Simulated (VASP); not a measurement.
Pr2F: relaxation of cell and atoms with PBE

The system is Pr2F.

```xyz
3
Lattice="3.6352 0.0000 0.0000 -1.8176 3.1481 0.0000 0.0000 0.0000 8.0813" Properties=species:S:1:pos:R:3 pbc="T T T"
Pr    0.0000    0.0000    6.3276
Pr    0.0000    0.0000    1.7537
F     0.0000    0.0000    4.0407
```

The cell was generated, and may not be a known phase.

- Program: VASP 6.6.1
- Task: relaxation of cell and atoms
- Functional: PBE
- Potentials or basis: VASP PAW PBE potentials, release 64 (Pr_3, F), 4f in core
- Cutoff: 600 eV
- k mesh: 12 × 12 × 6
- Occupations: gaussian, width 0.1 eV
- Spin: no spin polarisation
- Dipole correction: no
- Further INCAR settings: ALGO = Normal; EDIFF = 1e-07; IBRION = 2; EDIFFG = -0.01; NSW = 100; ISIF = 3

The relaxed volume is 29.89 Å³/atom, the relaxed cell is a = 3.600 Å, b = 3.600 Å, c = 7.988 Å, α = 90.00°, β = 90.00°, γ = 120.00° and the space group after relaxing (to 0.1 Å) is P6/mmm (No. 191). The energy gained by relaxing is 2.8 meV/atom, the ionic steps are 7 and the pressure after relaxing is 0.0 GPa. The band gap on the k mesh is zero (an odd number of electrons rules out a gap without spin polarisation).

Forces in eV/Å, atoms in the order of the input:
```
Pr   0.000  0.000 -0.002
Pr   0.000  0.000  0.002
F    0.000  0.000  0.000
```

Step by step:
```
step  energy change (eV)  largest force (eV/Å)  pressure (GPa)  volume (Å³)
   1              0.0000                0.1495           -0.41        92.48
   2             -0.0041                0.1313           -0.20        91.43
   3             -0.0069                0.0948            0.22        89.51
   4             -0.0081                0.0187           -0.04        89.68
   5             -0.0081                0.0186           -0.04        89.68
   6             -0.0081                0.0138            0.10        89.63
   7             -0.0084                0.0024            0.03        89.66
```

Final structure:
```
Pr F
1.0
     3.60012    0.00000    0.00000
    -1.80006    3.11780    0.00000
     0.00000    0.00000    7.98753
Pr F
2 1
Direct
  0.00000 0.00000 0.78699
  0.00000 0.00000 0.21301
  0.00000 0.00000 0.50000
```

Levels at points of the mesh, in eV from the Fermi level:
| k point | band 10 | band 11 | band 12 | band 13 | band 14 | band 15 | band 16 | band 17 | band 18 |
| --- | --- | --- | --- | --- | --- | --- | --- | --- | --- |
| (0.00, 0.00, 0.00) | -6.70 | -5.90 | -5.90 | -2.98 | -1.81 | 0.15 | 1.51 | 1.51 | 1.87 |
| (0.50, 0.00, 0.00) | -6.63 | -6.61 | -6.03 | -1.59 | -0.96 | -0.80 | 1.22 | 1.62 | 2.73 |
| (0.00, 0.00, 0.50) | -6.98 | -5.89 | -5.89 | -2.78 | -2.12 | 0.78 | 1.55 | 1.55 | 1.82 |
| (0.50, 0.00, 0.50) | -6.86 | -6.59 | -6.02 | -1.50 | -1.10 | -1.08 | 1.58 | 2.42 | 2.50 |

It took 9.8 min on 1 thread of Intel(R) Xeon(R) Platinum 8488C (Sapphire Rapids) (shared host), peak memory 0.35 GiB.

Caveat: spin-orbit coupling is left out, which moves the levels of the heavy elements; the 4f electrons are frozen in the core, so they carry no moment and show no levels; the run has no spin polarisation. With open d or f shells a metallic result of PBE can be an artefact of self-interaction; +U or a hybrid may open a gap.
